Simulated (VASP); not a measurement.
# Be (P6_3/mmc) in VASP: further runs

Be is run at these levels: r2SCAN, r2SCAN50; tasks: single point.

Everything below comes from runs of VASP 6.6.1. Logs are shortened: lines on timing, memory, paths and dates and some standing lists are left out, and cuts for length are marked.

### Step 1. The cell of the first run

It takes space group P6_3/mmc (No. 194, hexagonal). The conventional cell has a = 2.265 Å, b = 2.265 Å, c = 3.561 Å, α = 90.00°, β = 90.00°, γ = 120.00°. Within 2.9 Å of Be (site symmetry -6m2) lie 12 Be at 2.21 to 2.26 Å.

### Step 2. Single point, r2SCAN

POSCAR reads:

```
Be
1.0
    2.2645998697      0.0000000000      0.0000000000
   -1.1322999349      1.9612010165      0.0000000000
    0.0000000000      0.0000000000      3.5612588026
Be
2
Direct
    0.3333333333      0.6666666667      0.2500000000
    0.6666666667      0.3333333333      0.7500000000
```

INCAR.step1 reads:

```
SYSTEM = Be
ALGO = Normal
EDIFF = 1E-4
ENCUT = 520
GGA = PE
ISMEAR = 0
LASPH = .True.
LCHARG = .False.
LREAL = .False.
LWAVE = .True.
NBANDS = 9
NELM = 80
PREC = Accurate
SIGMA = 1.0
```

INCAR.step2 reads:

```
SYSTEM = Be
ALGO = Normal
EDIFF = 1E-6
ENCUT = 520
ISIF = 2
ISMEAR = 0
ISTART = 1
LASPH = .True.
LCHARG = .False.
LMIXTAU = .True.
LREAL = .False.
LWAVE = .False.
METAGGA = R2SCAN
NBANDS = 9
NELM = 80
PREC = Accurate
SIGMA = 1.0
```

KPOINTS reads:

```
k-points
0
Gamma
  16 16 9
  0 0 0
```

Potentials or basis: VASP PAW PBE potentials, release 64 (Be).

Started as:

```console
$ cat potpaw_PBE.64/Be/POTCAR > POTCAR
$ cp INCAR.step1 INCAR
$ mpirun -np 1 vasp_std > vasp.out
$ cp INCAR.step2 INCAR
$ mpirun -np 1 vasp_std > vasp.out
```

OUTCAR:

```text
SYSTEM = Be
   EDIFF = 1E-6
   ENCUT = 520
   ISIF = 2
   ISMEAR = 0
   ISTART = 1
   LASPH = .True.
   LREAL = .False.
   METAGGA = R2SCAN
   NELM = 80
   PREC = Accurate

 ion  position               nearest neighbor table
   1  0.333  0.667  0.250-   2 2.21   2 2.21   2 2.21   2 2.21   2 2.21   2 2.21
   2  0.667  0.333  0.750-   1 2.21   1 2.21   1 2.21   1 2.21   1 2.21   1 2.21

  LATTYP: Found a hexagonal cell.
 ALAT       =     2.2645998697
 C/A-ratio  =     1.5725775004

  Lattice vectors:

 A1 = (   2.2645998697,   0.0000000000,   0.0000000000)
 A2 = (  -1.1322999349,   1.9612010165,   0.0000000000)
 A3 = (   0.0000000000,   0.0000000000,   3.5612588026)

Analysis of symmetry for initial positions (statically):
=====================================================================
 Subroutine PRICEL returns:
 Original cell was already a primitive cell.

 Routine SETGRP: Setting up the symmetry group for a
 hexagonal supercell.

 Subroutine GETGRP returns: Found 24 space group operations
 (whereof 12 operations were pure point group operations)
 out of a pool of 24 trial point group operations.

The static configuration has the point symmetry D_3d.
 The point group associated with its full space group is D_6h.

Analysis of symmetry for dynamics (positions and initial velocities):
=====================================================================
 Subroutine PRICEL returns:
 Original cell was already a primitive cell.

 Routine SETGRP: Setting up the symmetry group for a
 hexagonal supercell.

 Subroutine GETGRP returns: Found 24 space group operations
 (whereof 12 operations were pure point group operations)
 out of a pool of 24 trial point group operations.

The dynamic configuration has the point symmetry D_3d.
 The point group associated with its full space group is D_6h.

 Subroutine INISYM returns: Found 24 space group operations
 (whereof 12 operations are pure point group operations),
 and found     1 'primitive' translations

----------------------------------------------------------------------------------------

                                     Primitive cell

  volume of cell :      15.8167

  direct lattice vectors                    reciprocal lattice vectors
     2.264599870  0.000000000  0.000000000     0.441579112  0.254945819  0.000000000
    -1.132299935  1.961201017  0.000000000     0.000000000  0.509891639  0.000000000
     0.000000000  0.000000000  3.561258803     0.000000000  0.000000000  0.280799587

  length of vectors
     2.264599870  2.264599870  3.561258803     0.509891639  0.509891639  0.280799587

  position of ions in fractional coordinates (direct lattice)
     0.333333333  0.666666667  0.250000000
     0.666666667  0.333333333  0.750000000

  ion indices of the primitive-cell ions
   primitive index   ion index
                 1           1
                 2           2

----------------------------------------------------------------------------------------

 KPOINTS: k-points

Automatic generation of k-mesh.
 Grid dimensions read from file:
 generate k-points for:   16   16    9

 Generating k-lattice:

  Cartesian coordinates                     Fractional coordinates (reciprocal lattice)
     0.027598695  0.015934114  0.000000000     0.062500000  0.000000000  0.000000000
     0.000000000  0.031868227  0.000000000     0.000000000  0.062500000  0.000000000
     0.000000000  0.000000000  0.031199954     0.000000000  0.000000000  0.111111111

  Length of vectors
     0.031868227  0.031868227  0.031199954

  Shift w.r.t. Gamma in fractional coordinates (k-lattice)
     0.000000000  0.000000000  0.000000000

 Subroutine IBZKPT returns following result:
 ===========================================

 Found    150 irreducible k-points:

 Following reciprocal coordinates:
            Coordinates               Weight
  0.000000  0.000000  0.000000      1.000000
  0.062500 -0.000000  0.000000      6.000000
  0.125000 -0.000000  0.000000      6.000000
  0.187500  0.000000  0.000000      6.000000
  0.250000 -0.000000  0.000000      6.000000
  0.312500  0.000000  0.000000      6.000000
[... 16 lines left out ...]
  0.187500  0.187500  0.000000      6.000000
  0.250000  0.187500  0.000000     12.000000
 [... further k-points ...]
   k-points           NKPTS =    150   k-points in BZ     NKDIM =    150   number of bands    NBANDS=      9
   number of dos      NEDOS =    301   number of ions     NIONS =      2
   total plane-waves  NPLWV =   9072
   dimension x,y,z NGX =    18 NGY =   18 NGZ =   28
   dimension x,y,z NGXF=    36 NGYF=   36 NGZF=   56
   ions per type =               2
   NGX,Y,Z   is equivalent  to a cutoff of  13.21, 13.21, 13.07 a.u.
   NGXF,Y,Z  is equivalent  to a cutoff of  26.43, 26.43, 26.14 a.u.
 SYSTEM =  Be
   PREC   = accura    normal or accurate (medium, high low for compatibility)
   ISTART =      1    job   : 0-new  1-cont  2-samecut
   ICHARG =      0    charge: 1-file 2-atom 10-const
   ISPIN  =      1    spin polarized calculation?
   LNONCOLLINEAR =      F non collinear calculations
   LSORBIT =      F    spin-orbit coupling
   LASPH  =      T    aspherical Exc in radial PAW
   ENCUT  =  520.0 eV  38.22 Ry    6.18 a.u.   4.21  4.21  6.62*2*pi/ulx,y,z
   NELM   =     80;   NELMIN=  2; NELMDL=  0     # of ELM steps
   EDIFF  = 0.1E-05   stopping-criterion for ELM
   LREAL  =      F    real-space projection
[... 7 lines left out ...]
   TEBEG  =    0.0;   TEEND  =   0.0 temperature during run
   PSTRESS=    0.0 pullay stress
   NELECT =       4.0000    total number of electrons
   NUPDOWN=      -1.0000    fix difference up-down
   EMIN   =  10.00;   EMAX   =-10.00  energy-range for DOS
   EFERMI =   0.00;   METHOD = LEGACY
   ISMEAR =     0;   SIGMA  =   1.00  broadening in eV -4-tet -1-fermi 0-gaus
   EFERMI_NEDOS =   21; number of points for ismear=-14 and -15
   IALGO  =     38    algorithm
   IMIX   =      4    mixing-type and parameters
     AMIX     =   0.40;   BMIX     =  1.00
     AMIX_MAG =   1.60;   BMIX_MAG =  1.00
  volume/ion in A,a.u.               =       7.91        53.37
  Fermi-wavevector in a.u.,A,eV,Ry     =   1.035275  1.956386 14.582651  1.071795
  Thomas-Fermi vector in A             =   2.169611
   LORBIT       =      0    0 simple, 1 ext, 2 COOP (PROOUT), +10 PAW based schemes
   METAGGA = R2SCAN    functional components
   LHFCALC =     F    Hartree Fock is set to
   AEXX    =    0.0000 exact exchange contribution
   IVDW    =     0    specifies the selected vdW correction
   LEPSILON=     F    determine dielectric tensor
   LRPA    =     F    only Hartree local field effects (RPA)
 non-spin polarized calculation
 Gauss-broadening in eV      SIGMA  =   1.00
  energy-cutoff  :      520.00
  volume of cell :       15.82
 maximum number of plane-waves:       440
 NGX is ok and might be reduce to    18

 number of electron       4.0000000 magnetization

 Free energy of the ion-electron system (eV)
  ---------------------------------------------------
  ext. energy  EPLUGINS =         0.00000000
  ---------------------------------------------------
  free energy    TOTEN  =        -8.71784645 eV

  energy without entropy =       -8.63206277  energy(sigma->0) =       -8.67495461

 E-fermi :   7.1769     XC(G=0): -11.2602

 val. band max:        7.1533505648   @ k =   0.2500   0.2500   0.1111
 cond. band min:       7.1779478322   @ k =   0.3125   0.0625   0.0000
 fundamental gap:      0.0245972674
 Fermi energy:         7.1768656041

 k-point     1 :       0.0000    0.0000    0.0000
  band No.  band energies     occupation
      1      -5.1128      2.00000
      2       2.3876      2.00000
      3       8.2098      0.14409
      4      24.4292      0.00000
      5      24.4292      0.00000
      6      27.4687      0.00000
      7      27.4687      0.00000
      8      29.8343      0.00000
      9      35.5743      0.00000

 k-point     2 :       0.0625   -0.0000    0.0000
  band No.  band energies     occupation
      1      -4.9915      2.00000
      2       2.5441      2.00000
      3       8.2506      0.12889
      4      23.3810      0.00000
      5      23.6642      0.00000
      6      27.4786      0.00000
      7      27.9005      0.00000
      8      29.5950      0.00000
      9      33.8608      0.00000

 k-point     3 :       0.1250   -0.0000    0.0000
  band No.  band energies     occupation
      1      -4.6274      2.00000
      2       3.0131      2.00000
      3       8.3625      0.09360
      4      20.9793      0.00000
      5      22.2503      0.00000
      6      27.3986      0.00000
      7      28.2134      0.00000
      8      28.7133      0.00000
      9      31.2353      0.00000

 k-point     4 :       0.1875    0.0000    0.0000
  band No.  band energies     occupation
      1      -4.0203      2.00000
      2       3.7928      2.00000
      3       8.4975      0.06180
      4      18.2201      0.00000
      5      20.8377      0.00000
      6      26.8297      0.00000
      7      26.8574      0.00000
      8      27.8919      0.00000
      9      28.8689      0.00000
[... 205 lines left out ...]
 k-point    22 :       0.4375    0.1250    0.0000
  band No.  band energies     occupation
      1       2.1697      2.00000
      2       4.0979      1.99999
      3      11.5186      0.00000
      4      12.8954      0.00000
      5      14.2699      0.00000
      6      14.3806      0.00000
      7      20.5399      0.00000
      8      24.5567      0.00000
      9      26.2477      0.00000

 k-point    23 :       0.1875    0.1875    0.0000
  band No.  band energies     occupation
      1      -1.8285      2.00000
      2       6.5739      1.60615
      3       8.6821      0.03327
      4      12.9847      0.00000
      5      16.1865      0.00000
      6      22.1204      0.00000
      7      24.1980      0.00000
      8      24.9120      0.00000
      9      26.8954      0.00000

 k-point    24 :       0.2500    0.1875    0.0000
  band No.  band energies     occupation
      1      -0.6132      2.00000
      2       8.0916      0.19580
      3       8.2282      0.13707
      4      11.2048      0.00000
      5      15.3044      0.00000
      6      19.8676      0.00000
      7      22.9488      0.00000
      8      24.2577      0.00000
      9      25.0130      0.00000

 [... further k-points ...]

------------------------ aborting loop because EDIFF is reached ----------------------------------------

  FORCE on cell =-STRESS in cart. coord.  units (eV):
  Direction    XX          YY          ZZ          XY          YZ          ZX
  --------------------------------------------------------------------------------------
  -------------------------------------------------------------------------------------
  Total        0.0264302      0.0264302      0.1167702     -0.0000000      0.0000000      0.0000000
  in kB        2.6772854      2.6772854     11.8283850     -0.0000000      0.0000000      0.0000000
  external PRESSURE =       5.7276519 kB  Pullay stress =       0.0000000 kB

 VOLUME and BASIS-vectors are now :
 -----------------------------------------------------------------------------
  energy-cutoff  :      520.00
  volume of cell :       15.82
      direct lattice vectors                 reciprocal lattice vectors
     2.264599870  0.000000000  0.000000000     0.441579112  0.254945819  0.000000000
    -1.132299935  1.961201017  0.000000000     0.000000000  0.509891639  0.000000000
     0.000000000  0.000000000  3.561258803     0.000000000  0.000000000  0.280799587

 POSITION                                       TOTAL-FORCE (eV/Angst)
 -----------------------------------------------------------------------------------
     -0.00000      1.30747      0.89031         0.000000      0.000000      0.000000
      1.13230      0.65373      2.67094        -0.000000     -0.000000      0.000000
 -----------------------------------------------------------------------------------
    total drift:                                0.000000     -0.000000      0.000000

  FREE ENERGIE OF THE ION-ELECTRON SYSTEM (eV)
  ---------------------------------------------------
  free  energy   TOTEN  =        -8.7178464503 eV

  energy  without entropy=       -8.6320627739  energy(sigma->0) =       -8.67495461
```

Run time: 52 s. Hardware: 1 thread of Intel Xeon 8481C, shared host; peak memory 0.14 GiB.

Results:

```
Free energy            : -8.7178 eV
Pressure               : 0.6 GPa
Band gap on the k mesh : zero (bands 2 and 3 overlap by 1.70 eV)
```

Stress tensor (GPa, compression positive):
```
0.27 0.00 0.00
0.00 0.27 0.00
0.00 0.00 1.18
```

Caveat: so wide a smearing shifts energies and pressures; the PAW data sets were made with another functional, which shifts forces and pressure a little.

### Step 3. Single point, r2SCAN50

POSCAR reads:

```
Be
1.0
    2.2645998696      0.0000000000      0.0000000000
   -1.1322999348      1.9612010165      0.0000000000
    0.0000000000      0.0000000000      3.5612588023
Be
2
Direct
    0.3333333333      0.6666666667      0.2500000000
    0.6666666667      0.3333333333      0.7500000000
```

INCAR.step1 reads:

```
PREC = Accurate ; ENCUT = 580
EDIFF = 1E-5 ; ISMEAR = -1
SIGMA = 0.1 ; LREAL = F
LASPH = T ; NELM = 120
ALGO = Normal ; ISIF = 2
LWAVE = T ; GGA = PE
NBANDS = 9 ; GGA_COMPAT = F
```

INCAR.step2 reads:

```
PREC = Accurate ; ENCUT = 580
EDIFF = 1E-6 ; ISMEAR = -1
SIGMA = 0.1 ; LREAL = F
LASPH = T ; NELM = 120
ALGO = Normal ; ISIF = 2
LWAVE = F ; LCHARG = T
METAGGA = R2SCAN ; LHFCALC = T
AEXX = 0.5 ; LMIXTAU = T
PRECFOCK = Normal ; LELF = T
LVHAR = T ; ISTART = 1
NBANDS = 9 ; GGA_COMPAT = F
```

KPOINTS reads:

```
Automatic mesh
0
Gamma
  8 8 5
```

Potentials or basis: VASP PAW PBE potentials, release 64 (Be).

Started as:

```console
$ cat potpaw_PBE.64/Be/POTCAR > POTCAR
$ cp INCAR.step1 INCAR
$ mpirun -np 1 vasp_std > vasp.out
$ cp INCAR.step2 INCAR
$ mpirun -np 1 vasp_std > vasp.out
```

It took 6.9 min on 1 thread of Intel Xeon 8481C, shared host; peak memory 0.14 GiB.

Results (log left out):

- Free energy: -8.5377 eV
- Pressure: -1.2 GPa
- Band gap on the k mesh: zero (bands 2 and 3 overlap by 1.29 eV)

Stress tensor (GPa, compression positive):
```
-4.27  0.00  0.00
 0.00 -4.27  0.00
 0.00  0.00  4.87
```

Levels at points of the mesh, in eV from the Fermi level:
```
           k point  band 1  band 2  band 3  band 4  band 5  band 6
(0.00, 0.00, 0.00)  -16.59   -7.61    1.41   18.62   18.62   21.61
(0.50, 0.00, 0.00)   -8.27   -5.96    4.48    7.44    8.15   11.39
```

Caveat: the k points lie up to 0.40 Å⁻¹ apart, too coarse for converged energies and pressures of a metal; the PAW data sets were made with another functional, which shifts forces and pressure a little.

The gap in the log of VASP goes by the Fermi energy; the results here count the filled bands.